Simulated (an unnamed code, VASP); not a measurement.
**Two plane-wave programs on Mg2Ge**

```xyz
15
Lattice="4.5043 0.0000 0.0000 0.0000 6.3700 0.0000 0.0000 0.0000 23.0085" Properties=species:S:1:pos:R:3 pbc="T T T"
Ge    0.0000    0.0000    6.8433
Ge    2.2521    3.1850    9.1881
Ge    0.0000    0.0000   11.5043
Ge    2.2521    3.1850   13.8205
Ge    0.0000    0.0000   16.1653
Mg    2.2521    1.4740    7.0242
Mg    2.2521    4.8960    7.0242
Mg    0.0000    4.8268    9.1913
Mg    0.0000    1.5432    9.1913
Mg    2.2521    1.5788   11.5043
Mg    2.2521    4.7912   11.5043
Mg    0.0000    4.8268   13.8172
Mg    0.0000    1.5432   13.8172
Mg    2.2521    1.4740   15.9843
Mg    2.2521    4.8960   15.9843
```

Alike in both runs: functional PBE; k mesh 6 × 4 × 1; occupations gaussian, width 0.03 eV; no spin polarisation.

The unnamed code relaxed the structure, and its values are those at the end. VASP's run is a single point on that final structure, the one shown.

|  | VASP | unnamed code |
| --- | --- | --- |
| version | VASP 6.6.1 | unnamed code |
| potentials or method | VASP PAW PBE potentials, release 64 (Ge_d, Mg), cutoff 520 eV | scalar-relativistic, plane waves, PAW |
| valence electrons in the cell | 90 | 170 |

|  | VASP | unnamed code | unnamed code less VASP |
| --- | --- | --- | --- |
| gap on the k mesh at the Fermi level (eV) | none | none | - |
| rms of the force components (eV/Å) | 0.003 | 0.001 | -0.0019 |

A gap of «none» marks a metal or a gap that the smearing closes. VASP's potentials hold 90 valence electrons a cell and the unnamed code's 170, so a difference there can come from the potentials and not from the codes. The unnamed code's warnings: vacuum density over bound, xc potential rough in thin density.

Cost of the runs:

|  | unnamed code | VASP |
| --- | --- | --- |
| wall time | 62 s | not given |
| run on | 4 threads | 1 core |
| processor | Intel Xeon 6975P-C (Granite Rapids) | virtual AMD Turin |
| launch command | `dft run input.yaml --threads 4 --pin off --max-ram 12288MiB --backend cpu --events-out ev --progress --plain --runs-dir out` | `mpirun -np 1 vasp_std > vasp.out` |

Each run was timed once on a host shared with other jobs, which can slow it. The unnamed code's time covers its whole relaxation, of 5 steps. The unnamed code was a development build. These times show the scale of the cost.
